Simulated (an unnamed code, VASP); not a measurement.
# Pt4Au in VASP and in the unnamed code

```
Au Pt
1.0
     2.77121    0.00000    0.00000
     0.00000    2.77121    0.00000
     0.00000    0.00000   23.83820
Au Pt
1 4
Cartesian
  0.0000 0.0000 8.0632
  1.3856 1.3856 9.9700
  0.0000 0.0000 11.9191
  1.3856 1.3856 13.8682
  0.0000 0.0000 15.7750
```

Alike in both runs: task single point; functional PBEsol; k mesh 13 × 13 × 1; occupations fermi-dirac, width 0.08 eV; no spin polarisation.

```csv
,VASP,unnamed code
version,VASP 6.6.1,unnamed code
potentials or method,"VASP PAW PBE potentials, release 64 (Au, Pt)","PAW with the unnamed code's default frozen-core files, scalar-relativistic"
plane-wave cutoff (eV),520,420
valence electrons in the cell,51,91
```

```csv
,VASP,unnamed code,unnamed code less VASP
rms of the force components (eV/Å),0.407,0.408,+0.0014
```

VASP's potentials were made for PBE, not for PBEsol. Atom by atom the forces differ by 0.005 eV/Å (rms over components). With one functional, cell and mesh, what is left measures potentials, basis and numerics. VASP's potentials hold 51 valence electrons a cell and the unnamed code's 91, so a difference there can come from the potentials and not from the codes.

Neither program's run includes spin-orbit coupling.

Run times:

- unnamed code: 14 s of wall time on 2 threads of an Arm Neoverse V2, started by `dft run input.yaml --threads 2 --pin off --max-ram 4096MiB --backend cpu --events-out ev --progress --plain --runs-dir out`.

Each run was timed once on a shared host, so it is rough. A time includes anything else that the run computed. The unnamed code was a development build.
